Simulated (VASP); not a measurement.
Here is a VASP 6.6.1 calculation.

Contents of INCAR:

```
SYSTEM = K
PREC = Accurate ; ENCUT = 400
EDIFF = 1E-6 ; ISMEAR = 0
SIGMA = 0.1 ; LREAL = .FALSE.
LASPH = .TRUE. ; NELM = 120
ALGO = Normal ; ISIF = 2
LWAVE = .FALSE. ; LCHARG = .FALSE.
GGA = PS ; NBANDS = 120
GGA_COMPAT = .FALSE.
```

File KPOINTS:

```
regular mesh
0
G
  2 2 2
  0 0 0
```

File POSCAR:

```
K
1.0
   -5.2360000000      5.2360000000    -10.4720000000
    5.2360000000     10.4720000000     -5.2360000000
    5.2360000000     -5.2360000000    -10.4720000000
K
23
Direct
    0.7126998981      0.3003605169      0.8687776929
    0.3964777024      0.0000000000      0.8620359530
    0.8721269099      0.0000000000      0.4155890947
    0.8341998504      0.3574659409      0.5036231379
    0.7873001019      0.6996394831      0.6312223071
    0.4887770722      0.0000000000      0.4786166444
    0.4869395849      0.3003605169      0.6312223071
    0.4190075121      0.6619849758      0.7500000000
    0.1035222976      0.0000000000      0.6379640470
    0.0809924879      0.3380150242      0.7500000000
    0.0130604151      0.6996394831      0.8687776929
    0.9542418672      0.3399710975      0.1319560256
    0.9063643366      0.6872713267      0.2500000000
    0.6278730901      0.0000000000      0.0844109053
    0.5936356634      0.3127286733      0.2500000000
    0.5457581328      0.6600289025      0.3680439744
    0.2500000000      0.0000000000      0.2500000000
    0.2057870353      0.3399710975      0.3680439744
    0.1916657913      0.6425340591      0.5036231379
    0.6658001496      0.6425340591     -0.0036231379
    0.3083342087      0.3574659409     -0.0036231379
    0.2942129647      0.6600289025      0.1319560256
    0.0112229278      0.0000000000      0.0213833556
```

Potentials or basis: VASP PAW PBE potentials, release 64 (K_sv).

Launch:

```console
$ cat potpaw_PBE.64/K_sv/POTCAR > POTCAR
$ mpirun -np 1 vasp_std > vasp.out
```

Q: What does it give for the band gap on the k mesh?

A: Zero (an odd number of electrons rules out a gap without spin polarisation).

Q: Estimate the pressure.

A: -0.1 GPa.

Forces on the atoms (eV/Å):
```
K    0.000 -0.002 -0.002
K    0.002 -0.002  0.005
K    0.000  0.000  0.001
K    0.002 -0.002 -0.001
K    0.000  0.002  0.002
K   -0.003  0.003 -0.003
K   -0.002  0.000  0.002
K   -0.002 -0.002  0.000
K   -0.002  0.002 -0.005
K    0.002  0.002  0.000
K    0.002  0.000 -0.002
K   -0.001 -0.001  0.001
K    0.003  0.003  0.000
K    0.000  0.000 -0.001
K   -0.003 -0.003  0.000
K    0.001  0.001 -0.001
K    0.000  0.000  0.000
K   -0.001 -0.001 -0.001
K    0.002 -0.002 -0.001
K   -0.002  0.002  0.001
K   -0.002  0.002  0.001
K    0.001  0.001  0.001
K    0.003 -0.003  0.003
```

Caveat: the PAW data sets were made with another functional, which shifts forces and pressure a little.

A run of the PBEsol single point behind this (23 atoms in its input) needed 29 min (wall time) on one MPI rank of AMD EPYC (Zen 3). The host was shared with other jobs, which can slow a run.
